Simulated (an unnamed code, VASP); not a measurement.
**Ti6H in VASP and in the unnamed code**

```
CELL_PARAMETERS angstrom
2.83217 0.00000 0.00000
0.00000 4.57954 0.00000
0.00000 0.00000 23.55109
ATOMIC_POSITIONS crystal
Ti 0.50000 0.00000 0.16984
Ti 0.00000 0.50000 0.22598
Ti 0.50000 0.00000 0.28211
Ti 0.50000 0.50000 0.33949
Ti 0.00000 0.00000 0.39402
Ti 0.50000 0.50000 0.44801
H 0.50000 0.50000 0.51467
```

Alike in both runs: task single point; functional PBE; k mesh 9 × 6 × 1; occupations gaussian, width 0.1 eV; no spin polarisation.

|  | VASP | unnamed code |
| --- | --- | --- |
| version | VASP 6.6.1 | unnamed code |
| potentials or method | VASP PAW PBE potentials, release 64 (Ti_sv, H) | scalar-relativistic, plane waves, PAW |
| plane-wave cutoff (eV) | 520 | 420 |
| valence electrons in the cell | 73 | 73 |

|  | VASP | unnamed code | unnamed code less VASP |
| --- | --- | --- | --- |
| gap on the k mesh at the Fermi level (eV) | none | none | - |
| rms of the force components (eV/Å) | 0.604 | 0.605 | +0.0002 |

Atom by atom the forces differ by 0.004 eV/Å (rms over components). A gap of «none» marks a metal or a gap that the smearing closes. The functional is the same, so the differences come from potentials, cutoffs and numerics.

Run times:

|  | VASP | unnamed code |
| --- | --- | --- |
| wall time | not given | 19 s |
| run on | 1 core | 1 thread |
| processor | Intel Xeon Platinum 8488C (Sapphire Rapids) | Arm Neoverse V2 |
| launch command | `mpirun -np 1 vasp_std > vasp.out` | `dft run input.yaml --threads 1 --pin off --max-ram 3072MiB --backend cpu --events-out ev --progress --plain --runs-dir out` |

Each run was timed once on a host shared with other jobs, which can slow it. A run may also have computed things that aren't shown. The unnamed code was a development build.
